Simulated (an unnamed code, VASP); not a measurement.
MoS2: VASP beside the unnamed code

File INCAR:

```
ALGO = Normal
EDIFF = 1E-6
ENCUT = 520
GGA = PE
ISIF = 2
ISMEAR = 0
IVDW = 12
LASPH = True
LCHARG = False
LREAL = False
LWAVE = False
NBANDS = 35
NELM = 100
PREC = Accurate
SIGMA = 0.05
```

KPOINTS

```
k-points
0
Gamma
  10 10 2
```

POSCAR

```
MoS2
1.0
   -3.1494847632      0.0000000000      0.0000000000
   -1.5747423816     -2.7275338138      0.0000000000
   -0.2624570636     -0.4545889690     13.2900638030
Mo S
2 4
Direct
    0.0000000000     -0.0098250000      0.0589500000
    0.0000000000     -0.0931583333      0.5589500000
    0.3333333333      0.2205259487      0.6768443076
    0.3333333333      0.3038592821      0.1768443076
    0.3333333333      0.1764907179      0.9410556924
    0.3333333333      0.2598240513      0.4410556924
```

Input for the unnamed code:

```yaml
crystal:
  lattice:
    - [-3.1494847632, 0.0, 0.0]
    - [-1.5747423816, -2.7275338138, 0.0]
    - [-0.2624570636, -0.454588969, 13.290063803]
  atoms:
    - { symbol: Mo, position: [0.0, -0.009825, 0.05895] }
    - { symbol: Mo, position: [0.0, -0.0931583333, 0.55895] }
    - { symbol: S, position: [0.3333333333, 0.2205259487, 0.6768443076] }
    - { symbol: S, position: [0.3333333333, 0.3038592821, 0.1768443076] }
    - { symbol: S, position: [0.3333333333, 0.1764907179, 0.9410556924] }
    - { symbol: S, position: [0.3333333333, 0.2598240513, 0.4410556924] }
basis:
  ecutwfc: 420
kpoints:
  mp_grid: { grid: [10, 10, 2] }
hamiltonian:
  xc: pbe
  pseudopotentials: { kind: paw, paw: { folder: soft_1 } }
  dispersion: d3bj
scf:
  occupations: { method: gaussian, width: 0.05 }
output:
  forces: true
  stress: true
  eigenvalues: true
```

Alike in both runs: task single point; functional PBE; dispersion D3(BJ); k mesh 10 × 10 × 2; occupations gaussian, width 0.05 eV; no spin polarisation.

|  | VASP | unnamed code |
| --- | --- | --- |
| version | VASP 6.6.1 | unnamed code |
| potentials or method | VASP PAW PBE potentials, release 64 (Mo_sv, S) | scalar-relativistic, plane waves, PAW |
| plane-wave cutoff (eV) | 520 | 420 |
| valence electrons in the cell | 52 | 52 |

VASP gave:

- gap on the k mesh at the Fermi level (eV): 0.62
- least direct gap on the mesh (eV): 0.70
- pressure (GPa): 3.7
- traceless stress, the component that is largest in VASP (GPa): 8.57
- rms of the force components (eV/Å): 1.898

Q: Estimate the unnamed code's values.

A: gap on the k mesh at the Fermi level (eV): 0.61; least direct gap on the mesh (eV): 0.70; pressure (GPa): 3.9; traceless stress, the component that is largest in VASP (GPa): 8.64; rms of the force components (eV/Å): 1.912.

Atom by atom the forces differ by 0.016 eV/Å (rms over components).

Time and hardware:

- unnamed code: 20 s of wall time on 2 threads of an Arm Neoverse V1, started by `dft run input.yaml --threads 2 --pin off --max-ram 4096MiB --backend cpu --events-out ev --progress --plain --runs-dir out`.

Each time is that of a single run on a host shared with other jobs, which can slow it. A run may also have computed things that aren't shown. The unnamed code was a development build. These times show the scale of the cost.
